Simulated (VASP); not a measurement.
# CaSiH6 (Fm-3m) in VASP: a series of runs

The runs below take CaSiH6 through relaxation of cell and atoms, with PBEsol, r2SCAN+rVV10.

Everything below comes from runs of VASP 6.6.1. Logs are shortened: lines on timing, memory, paths and dates and some standing lists are left out, and cuts for length are marked.

### Step 1. The cell of the first run

It takes space group Fm-3m (No. 225, cubic). Conventional cell: a = 7.464 Å, b = 7.464 Å, c = 7.464 Å, α = 90.00°, β = 90.00°, γ = 90.00°. Within 2.5 Å of Ca (site symmetry m-3m) lie 6 H at 1.85 Å. Si (site symmetry m-3m) has 6 H at 1.88 Å within 2.5 Å. Within 2.5 Å of H (site symmetry 4mm) lie 1 Ca at 1.85 Å and 1 Si at 1.88 Å.

### Step 2. Relaxation of cell and atoms, PBEsol

Input file INCAR:

```
SYSTEM = CaSiH6
  PREC = Accurate
  ENCUT = 600
  EDIFF = 1E-6
  ISMEAR = -1
  SIGMA = 0.03
  LREAL = .False.
  LASPH = .True.
  NELM = 80
  ALGO = Normal
  ISIF = 3
  LWAVE = .False.
  LCHARG = .False.
  GGA = PS
  IBRION = 2
  NSW = 100
  EDIFFG = -0.01
```

Input file KPOINTS:

```
Automatic mesh
0
Gamma
  6 6 6
  0 0 0
```

Input file POSCAR:

```
CaSiH6
1.0
    0.0000000000      3.7320630200      3.7320630200
    3.7320630200      0.0000000000      3.7320630200
    3.7320630200      3.7320630200      0.0000000000
Ca Si H
1 1 6
Direct
    0.5000000000      0.5000000000      0.5000000000
    0.0000000000      0.0000000000      0.0000000000
    0.7476230800      0.2523769200      0.2523769200
    0.2523769200      0.7476230800      0.7476230800
    0.2523769200      0.7476230800      0.2523769200
    0.7476230800      0.2523769200      0.7476230800
    0.2523769200      0.2523769200      0.7476230800
    0.7476230800      0.7476230800      0.2523769200
```

Potentials or basis: VASP PAW PBE potentials, release 64 (Ca_sv, Si, H).

The run is started by

```
$ cat potpaw_PBE.64/Ca_sv/POTCAR potpaw_PBE.64/Si/POTCAR potpaw_PBE.64/H/POTCAR > POTCAR
$ mpirun -np 1 vasp_std > vasp.out
```

OUTCAR:

```text
SYSTEM = CaSiH6
   PREC = Accurate
   ENCUT = 600
   EDIFF = 1E-6
   ISMEAR = -1
   LREAL = .False.
   LASPH = .True.
   NELM = 80
   ISIF = 3
   GGA = PS
   IBRION = 2
   NSW = 100
   EDIFFG = -0.01

 ion  position               nearest neighbor table
   1  0.500  0.500  0.500-   3 1.85   4 1.85   5 1.85   6 1.85   7 1.85   8 1.85
   2  0.000  0.000  0.000-   3 1.88   4 1.88   5 1.88   6 1.88   7 1.88   8 1.88
   3  0.748  0.252  0.252-   1 1.85   2 1.88
   4  0.252  0.748  0.748-   1 1.85   2 1.88
   5  0.252  0.748  0.252-   1 1.85   2 1.88
   6  0.748  0.252  0.748-   1 1.85   2 1.88
   7  0.252  0.252  0.748-   1 1.85   2 1.88
   8  0.748  0.748  0.252-   1 1.85   2 1.88

  LATTYP: Found a face centered cubic cell.
 ALAT       =     7.4641260400

  Lattice vectors:

 A1 = (   0.0000000000,   3.7320630200,   3.7320630200)
 A2 = (   3.7320630200,   0.0000000000,   3.7320630200)
 A3 = (   3.7320630200,   3.7320630200,   0.0000000000)

Analysis of symmetry for initial positions (statically):
=====================================================================
 Subroutine PRICEL returns:
 Original cell was already a primitive cell.

 Routine SETGRP: Setting up the symmetry group for a
 face centered cubic supercell.

 Subroutine GETGRP returns: Found 48 space group operations
 (whereof 48 operations were pure point group operations)
 out of a pool of 48 trial point group operations.

The static configuration has the point symmetry O_h .

Analysis of symmetry for dynamics (positions and initial velocities):
=====================================================================
 Subroutine PRICEL returns:
 Original cell was already a primitive cell.

 Routine SETGRP: Setting up the symmetry group for a
 face centered cubic supercell.

 Subroutine GETGRP returns: Found 48 space group operations
 (whereof 48 operations were pure point group operations)
 out of a pool of 48 trial point group operations.

The dynamic configuration has the point symmetry O_h .

 Subroutine INISYM returns: Found 48 space group operations
 (whereof 48 operations are pure point group operations),
 and found     1 'primitive' translations

----------------------------------------------------------------------------------------

                                     Primitive cell

  volume of cell :     103.9625

  direct lattice vectors                    reciprocal lattice vectors
     0.000000000  3.732063020  3.732063020    -0.133974158  0.133974158  0.133974158
     3.732063020  0.000000000  3.732063020     0.133974158 -0.133974158  0.133974158
     3.732063020  3.732063020  0.000000000     0.133974158  0.133974158 -0.133974158

  length of vectors
     5.277934139  5.277934139  5.277934139     0.232050048  0.232050048  0.232050048

  position of ions in fractional coordinates (direct lattice)
     0.500000000  0.500000000  0.500000000
     0.000000000  0.000000000  0.000000000
     0.747623080  0.252376920  0.252376920
     0.252376920  0.747623080  0.747623080
     0.252376920  0.747623080  0.252376920
     0.747623080  0.252376920  0.747623080
     0.252376920  0.252376920  0.747623080
     0.747623080  0.747623080  0.252376920

  ion indices of the primitive-cell ions
   primitive index   ion index
                 1           1
                 2           2
                 3           3
                 4           4
                 5           5
                 6           6
                 7           7
                 8           8

----------------------------------------------------------------------------------------

 KPOINTS: Automatic mesh

Automatic generation of k-mesh.
 Grid dimensions read from file:
 generate k-points for:    6    6    6

 Generating k-lattice:

  Cartesian coordinates                     Fractional coordinates (reciprocal lattice)
    -0.022329026  0.022329026  0.022329026     0.166666667  0.000000000  0.000000000
     0.022329026 -0.022329026  0.022329026     0.000000000  0.166666667  0.000000000
     0.022329026  0.022329026 -0.022329026     0.000000000  0.000000000  0.166666667

  Length of vectors
     0.038675008  0.038675008  0.038675008

  Shift w.r.t. Gamma in fractional coordinates (k-lattice)
     0.000000000  0.000000000  0.000000000

 Subroutine IBZKPT returns following result:
 ===========================================

 Found     16 irreducible k-points:

 Following reciprocal coordinates:
            Coordinates               Weight
  0.000000  0.000000  0.000000      1.000000
  0.166667  0.000000  0.000000      8.000000
  0.333333  0.000000  0.000000      8.000000
  0.500000  0.000000  0.000000      4.000000
  0.166667  0.166667  0.000000      6.000000
  0.333333  0.166667  0.000000     24.000000
[... 8 lines left out ...]
 -0.333333  0.333333  0.166667     24.000000
 -0.333333  0.500000  0.166667     12.000000
   k-points           NKPTS =     16   k-points in BZ     NKDIM =     16   number of bands    NBANDS=     15
   number of dos      NEDOS =    301   number of ions     NIONS =      8
   total plane-waves  NPLWV =  74088
   dimension x,y,z NGX =    42 NGY =   42 NGZ =   42
   dimension x,y,z NGXF=    84 NGYF=   84 NGZF=   84
   ions per type =               1   1   6
   NGX,Y,Z   is equivalent  to a cutoff of  13.23, 13.23, 13.23 a.u.
   NGXF,Y,Z  is equivalent  to a cutoff of  26.46, 26.46, 26.46 a.u.
 SYSTEM =  CaSiH6
   PREC   = accura    normal or accurate (medium, high low for compatibility)
   ISTART =      0    job   : 0-new  1-cont  2-samecut
   ICHARG =      2    charge: 1-file 2-atom 10-const
   ISPIN  =      1    spin polarized calculation?
   LNONCOLLINEAR =      F non collinear calculations
   LSORBIT =      F    spin-orbit coupling
   LASPH  =      T    aspherical Exc in radial PAW
   ENCUT  =  600.0 eV  44.10 Ry    6.64 a.u.  10.54 10.54 10.54*2*pi/ulx,y,z
   NELM   =     80;   NELMIN=  2; NELMDL= -5     # of ELM steps
   EDIFF  = 0.1E-05   stopping-criterion for ELM
   LREAL  =      F    real-space projection
   EDIFFG = -.1E-01   stopping-criterion for IOM
   NSW    =    100    number of steps for IOM
   IBRION =      2    ionic relax: 0-MD 1-quasi-New 2-CG
   NFREE  =      1    steps in history (QN), initial steepest desc. (CG)
   ISIF   =      3    stress and relaxation
   ISYM   =      2    0-nonsym 1-usesym 2-fastsym
   POTIM  = 0.5000    time-step for ionic-motion
   TEBEG  =    0.0;   TEEND  =   0.0 temperature during run
   PSTRESS=    0.0 pullay stress
   NELECT =      20.0000    total number of electrons
   NUPDOWN=      -1.0000    fix difference up-down
   EMIN   =  10.00;   EMAX   =-10.00  energy-range for DOS
   EFERMI =   0.00;   METHOD = LEGACY
   ISMEAR =    -1;   SIGMA  =   0.03  broadening in eV -4-tet -1-fermi 0-gaus
   EFERMI_NEDOS =   21; number of points for ismear=-14 and -15
   IALGO  =     38    algorithm
   IMIX   =      4    mixing-type and parameters
     AMIX     =   0.40;   BMIX     =  1.00
     AMIX_MAG =   1.60;   BMIX_MAG =  1.00
  volume/ion in A,a.u.               =      13.00        87.70
  Fermi-wavevector in a.u.,A,eV,Ry     =   0.945060  1.785904 12.151875  0.893138
  Thomas-Fermi vector in A             =   2.072925
   LORBIT       =      0    0 simple, 1 ext, 2 COOP (PROOUT), +10 PAW based schemes
   GGA     = PS    functional components
   LHFCALC =     F    Hartree Fock is set to
   AEXX    =    0.0000 exact exchange contribution
   IVDW    =     0    specifies the selected vdW correction
   LEPSILON=     F    determine dielectric tensor
   LRPA    =     F    only Hartree local field effects (RPA)
 conjugate gradient relaxation of ions
 non-spin polarized calculation
  energy-cutoff  :      600.00
  volume of cell :      103.96
 maximum number of plane-waves:      3494
   NGX = 21   NGY = 21   NGZ = 21

--------------------------------------- Ionic step        1  -------------------------------------------

 number of electron      19.9999999 magnetization

 Free energy of the ion-electron system (eV)
  ---------------------------------------------------
  ext. energy  EPLUGINS =         0.00000000
  ---------------------------------------------------
  free energy    TOTEN  =       -24.64941479 eV

  energy without entropy =      -24.64941479  energy(sigma->0) =      -24.64941479

------------------------ aborting loop because EDIFF is reached ----------------------------------------

  FORCE on cell =-STRESS in cart. coord.  units (eV):
  Direction    XX          YY          ZZ          XY          YZ          ZX
  --------------------------------------------------------------------------------------
  -------------------------------------------------------------------------------------
  Total       -1.2721447     -1.2721447     -1.2721447      0.0000000     -0.0000000     -0.0000000
  in kB      -19.6051507    -19.6051507    -19.6051507      0.0000000     -0.0000000     -0.0000000
  external PRESSURE =     -19.6051507 kB  Pullay stress =       0.0000000 kB
[... 153 lines left out ...]
  energy  without entropy=      -28.1477467160  energy(sigma->0) =      -28.14774672

--------------------------------------- Ionic step        5  -------------------------------------------

 number of electron      20.0000002 magnetization

 E-fermi :   0.0637     XC(G=0):  -7.4372

 val. band max:       -0.6357734610   @ k =  -0.3333   0.1667   0.0000
 cond. band min:       1.7313000445   @ k =   0.0000   0.0000   0.0000
 fundamental gap:      2.3670735055
 Fermi energy:         0.0637248724

 k-point     1 :       0.0000    0.0000    0.0000
  band No.  band energies     occupation
      1     -39.9035      2.00000
      2     -21.0347      2.00000
      3     -21.0347      2.00000
      4     -21.0347      2.00000
      5      -9.3108      2.00000
      6      -3.6233      2.00000
      7      -3.6233      2.00000
      8      -3.6233      2.00000
      9      -1.3076      2.00000
     10      -1.3076      2.00000
     11       1.7313      0.00000
     12       3.3767      0.00000
     13       3.3767      0.00000
     14       3.3767      0.00000
     15       7.2028      0.00000
[... 433 lines left out ...]
  energy  without entropy=      -28.1808957191  energy(sigma->0) =      -28.18089572

--------------------------------------- Ionic step        9  -------------------------------------------

 number of electron      19.9999999 magnetization

 Free energy of the ion-electron system (eV)
  ---------------------------------------------------
  ext. energy  EPLUGINS =         0.00000000
  ---------------------------------------------------
  free energy    TOTEN  =       -28.18239696 eV

  energy without entropy =      -28.18239696  energy(sigma->0) =      -28.18239696

 E-fermi :  -0.0598     XC(G=0):  -7.2484

 val. band max:       -0.8705138654   @ k =  -0.3333   0.1667   0.0000
 cond. band min:       1.3310252541   @ k =   0.0000   0.0000   0.0000
 fundamental gap:      2.2015391196
 Fermi energy:        -0.0598183104

 k-point     1 :       0.0000    0.0000    0.0000
  band No.  band energies     occupation
      1     -40.3377      2.00000
      2     -21.4477      2.00000
      3     -21.4477      2.00000
      4     -21.4477      2.00000
      5      -9.3711      2.00000
      6      -3.8025      2.00000
      7      -3.8025      2.00000
      8      -3.8025      2.00000
      9      -1.4507      2.00000
     10      -1.4507      2.00000
     11       1.3310      0.00000
     12       3.1480      0.00000
     13       3.1480      0.00000
     14       3.1480      0.00000
     15       6.7311      0.00000
[... 303 lines left out ...]
  FREE ENERGIE OF THE ION-ELECTRON SYSTEM (eV)
  ---------------------------------------------------
  free  energy   TOTEN  =       -28.1823969608 eV

  energy  without entropy=      -28.1823969608  energy(sigma->0) =      -28.18239696

 reached required accuracy - stopping structural energy minimisation
```

It took 2.3 min on 1 thread of Intel Xeon 6975P-C (Granite Rapids), shared host; peak memory 0.29 GiB.

What came out:

```yaml
Free_energy: -28.1824 eV
Relaxed_volume: 13.20 Å³/atom
Relaxed_cell: a = 5.306 Å, b = 5.306 Å, c = 5.306 Å, α = 60.00°, β = 60.00°, γ = 60.00°
Space_group_after_relaxing_to_0.1_Å: Fm-3m (No. 225)
Energy_gained_by_relaxing: 441.6 meV/atom
Ionic_steps: 9
Pressure_after_relaxing: 0.0 GPa
Band_gap_on_the_k_mesh: 2.20 eV (least direct gap 2.78 eV)
```

Step by step:
```csv
step,energy change (eV),largest force (eV/Å),pressure (GPa),volume (Å³)
1,0.0000,3.6383,-1.96,103.96
2,-2.8896,1.7088,-1.65,101.59
3,-3.4861,0.2439,2.73,99.90
4,-3.4983,0.0741,1.87,100.13
5,-3.4982,0.0266,2.13,100.06
6,-3.5238,0.0316,0.94,102.75
7,-3.5314,0.0907,-0.20,105.61
8,-3.5315,0.0853,-0.10,105.34
9,-3.5330,0.0015,0.02,105.63
```

Final structure:
```
Ca Si H
1.0
     0.00000    3.75188    3.75188
     3.75188    0.00000    3.75188
     3.75188    3.75188    0.00000
Ca Si H
1 1 6
Cartesian
  3.7519 3.7519 3.7519
  0.0000 0.0000 0.0000
  1.5887 3.7519 3.7519
  5.9150 3.7519 3.7519
  3.7519 1.5887 3.7519
  3.7519 5.9150 3.7519
  3.7519 3.7519 1.5887
  3.7519 3.7519 5.9150
```

Levels at points of the mesh, in eV from the valence-band top:
| k point | band 7 | band 8 | band 9 | band 10 | band 11 | band 12 | band 13 | band 14 |
| --- | --- | --- | --- | --- | --- | --- | --- | --- |
| (0.00, 0.00, 0.00) | -2.93 | -2.93 | -0.58 | -0.58 | 2.20 | 4.02 | 4.02 | 4.02 |
| (0.50, 0.00, 0.00) | -3.26 | -3.26 | -0.01 | -0.01 | 3.89 | 4.55 | 4.93 | 4.93 |
| (0.50, 0.50, 0.00) | -3.21 | -3.21 | -1.32 | -0.36 | 3.25 | 3.98 | 5.35 | 5.35 |

Caveat: the PAW data sets were made with another functional, which shifts forces and pressure a little. A k mesh can miss the band edges.

[end of part 1 of 2]
